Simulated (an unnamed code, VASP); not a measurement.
TiO2: VASP beside the unnamed code

Contents of INCAR:

```
PREC = Accurate ; ENCUT = 520
EDIFF = 1E-7 ; ISMEAR = 0
SIGMA = 0.05 ; LREAL = False
LASPH = True ; NELM = 150
ALGO = Normal ; ISIF = 2
LWAVE = False ; LCHARG = True
LMAXMIX = 4 ; LDAU = True
LDAUTYPE = 2 ; LDAUL = 2 -1
LDAUU = 4 0 ; LDAUJ = 0 0
LDAUPRINT = 1 ; GGA = PE
IVDW = 12 ; LELF = True
LVHAR = True ; NBANDS = 19
```

The input KPOINTS:

```
Automatic mesh
0
Gamma
  12 12 12
```

Contents of POSCAR:

```
TiO2
1.0
    1.4335374938      0.8276532579      4.9575549303
   -1.4335374938      0.8276532579      4.9575549303
    0.0000000000     -1.6553065159      4.9575549303
Ti O
1 2
Direct
    0.0000000000      0.0000000000      0.0000000000
    0.6017580785      0.6017580785      0.6017580785
    0.3982419215      0.3982419215      0.3982419215
```

Input for the unnamed code:

```yaml
crystal:
  lattice:
    - [1.4335374938, 0.8276532579, 4.9575549303]
    - [-1.4335374938, 0.8276532579, 4.9575549303]
    - [0.0, -1.6553065159, 4.9575549303]
  atoms:
    - { symbol: Ti, position: [0.0, 0.0, 0.0] }
    - { symbol: O, position: [0.6017580785, 0.6017580785, 0.6017580785] }
    - { symbol: O, position: [0.3982419215, 0.3982419215, 0.3982419215] }
basis:
  ecutwfc: 520.0
kpoints:
  mp_grid: { grid: [12, 12, 12] }
hamiltonian:
  xc: pbe
  pseudopotentials: { kind: paw, paw: { folder: soft_1 } }
  dispersion: d3bj
  hubbard: { sites: [{ species: Ti, l: d, u_eff: 4.0 }] }
scf:
  occupations: { method: gaussian, width: 0.05 }
output:
  forces: true
  stress: true
  eigenvalues: true
```

Alike in both runs: task single point; functional PBE; dispersion D3(BJ); k mesh 12 × 12 × 12; occupations gaussian, width 0.05 eV; no spin polarisation; Hubbard terms Ti d U = 4.0 eV.

|  | VASP | unnamed code |
| --- | --- | --- |
| version | VASP 6.6.1 | unnamed code |
| potentials or method | VASP PAW PBE potentials, release 64 (Ti_sv, O) | scalar-relativistic, plane waves, PAW |
| plane-wave cutoff (eV) | 520 | 520 |
| valence electrons in the cell | 24 | 24 |

```csv
,VASP,unnamed code,unnamed code less VASP
gap on the k mesh at the Fermi level (eV),3.47,3.36,-0.112
least direct gap on the mesh (eV),3.76,3.64,-0.112
pressure (GPa),27.7,22.6,-5.11
"traceless stress, the component that is largest in VASP (GPa)",-14.45,-13.50,+0.951
rms of the force components (eV/Å),0.767,0.536,-0.2312
```

The programs project onto different local orbitals, so the same U acts differently, and such runs can settle in different states. Atom by atom the forces differ by 0.231 eV/Å (rms over components).

Cost of the runs:

|  | VASP | unnamed code |
| --- | --- | --- |
| wall time | not given | 22 s |
| run on | 1 core | 1 thread |
| processor | Intel Xeon 6975P-C (Granite Rapids) | Arm Neoverse N1 |
| launch command | `mpirun -np 1 vasp_std > vasp.out` | `dft run input.yaml --threads 1 --pin off --max-ram 2048MiB --backend cpu --events-out ev --progress --plain --runs-dir out` |

Each time is that of a single run on a host shared with other jobs, which can slow it. A run may also have computed things that aren't shown. The unnamed code was a development build.
